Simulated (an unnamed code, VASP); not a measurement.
# CsCdCl3 in VASP and in the unnamed code

POSCAR

```
CsCdCl3
1.0
    5.2000000000      0.0000000000      0.0000000000
    0.0000000000      5.2000000000      0.0000000000
    0.0000000000      0.0000000000      5.2000000000
Cs Cd Cl
1 1 3
Direct
    0.0000000000      0.0000000000      0.0000000000
    0.5000000000      0.5000000000      0.5000000000
    0.0000000000      0.5000000000      0.4038461538
    0.5000000000      0.0000000000      0.4038461538
    0.5000000000      0.5000000000     -0.0961538462
```

File INCAR.step1:

```
SYSTEM = CsCdCl3
ALGO     = Normal         ! electronic algorithm
EDIFF    = 1E-4           ! SCF threshold, eV
ENCUT    = 520            ! plane-wave cutoff, eV
GGA      = PE             ! functional
ISMEAR   = 0              ! smearing method
LASPH    = .TRUE.         ! aspherical terms in the spheres
LCHARG   = .FALSE.        ! write CHGCAR
LREAL    = .FALSE.        ! projectors in reciprocal space
LWAVE    = .TRUE.         ! write WAVECAR
NBANDS   = 29             ! bands
NELM     = 80             ! most SCF steps
PREC     = Accurate       ! precision mode
SIGMA    = 0.05           ! smearing width, eV
```

The input INCAR.step2:

```
SYSTEM = CsCdCl3
ALGO     = Normal         ! electronic algorithm
EDIFF    = 1E-7           ! SCF threshold, eV
ENCUT    = 520            ! plane-wave cutoff, eV
ISIF     = 2              ! what is computed and relaxed
ISMEAR   = 0              ! smearing method
ISTART   = 1            
LASPH    = .TRUE.         ! aspherical terms in the spheres
LCHARG   = .FALSE.        ! write CHGCAR
LMIXTAU  = .TRUE.       
LREAL    = .FALSE.        ! projectors in reciprocal space
LWAVE    = .FALSE.        ! write WAVECAR
METAGGA  = R2SCAN         ! meta-GGA
NBANDS   = 29             ! bands
NELM     = 80             ! most SCF steps
PREC     = Accurate       ! precision mode
SIGMA    = 0.05           ! smearing width, eV
```

File KPOINTS:

```
k-points
0
G
  6 6 6
  0 0 0
```

Input for the unnamed code:

```yaml
crystal:
  lattice:
    - [5.2, 0.0, 0.0]
    - [0.0, 5.2, 0.0]
    - [0.0, 0.0, 5.2]
  atoms:
    - { symbol: Cs, position: [0.0, 0.0, 0.0] }
    - { symbol: Cd, position: [0.5, 0.5, 0.5] }
    - { symbol: Cl, position: [0.0, 0.5, 0.4038461538] }
    - { symbol: Cl, position: [0.5, 0.0, 0.4038461538] }
    - { symbol: Cl, position: [0.5, 0.5, -0.0961538462] }
basis:
  ecutwfc: 500
kpoints:
  mp_grid: { grid: [6, 6, 6] }
hamiltonian:
  xc: r2scan
scf:
  occupations: { method: gaussian, width: 0.05 }
output:
  forces: true
  stress: true
  eigenvalues: true
```

Change from the starting cell: all Cl atoms moved -0.500 Å, as atom 3 along Cartesian [0 0 1].

Alike in both runs: task single point; functional r2SCAN; k mesh 6 × 6 × 6; occupations gaussian, width 0.05 eV; no spin polarisation.

```csv
,VASP,unnamed code
version,VASP 6.6.1,unnamed code
potentials or method,"VASP PAW PBE potentials, release 64 (Cs_sv, Cd, Cl)","scalar-relativistic, plane waves, PAW"
plane-wave cutoff (eV),520,500
valence electrons in the cell,42,50
```

```csv
,VASP,unnamed code,unnamed code less VASP
gap on the k mesh at the Fermi level (eV),2.95,2.98,+0.030
least direct gap on the mesh (eV),3.21,3.24,+0.030
pressure (GPa),6.2,6.0,-0.25
"traceless stress, the component that is largest in VASP (GPa)",9.21,8.97,-0.246
rms of the force components (eV/Å),2.131,2.065,-0.0663
```

VASP's potentials were made for PBE, not for r2SCAN. Atom by atom the forces differ by 0.067 eV/Å (rms over components). VASP's potentials hold 42 valence electrons a cell and the unnamed code's 50, so a difference there can come from the potentials and not from the codes.

Spin-orbit coupling is off throughout.

Time and hardware:

- unnamed code: 36 s of wall time on 1 thread of an Arm Neoverse V1, started by `dft run input.yaml --threads 1 --pin off --max-ram 2560MiB --backend cpu --events-out ev --progress --plain --runs-dir out`.

Each run was timed once on a shared host, so it is rough. A run may also have computed things that aren't shown. The unnamed code was a development build.
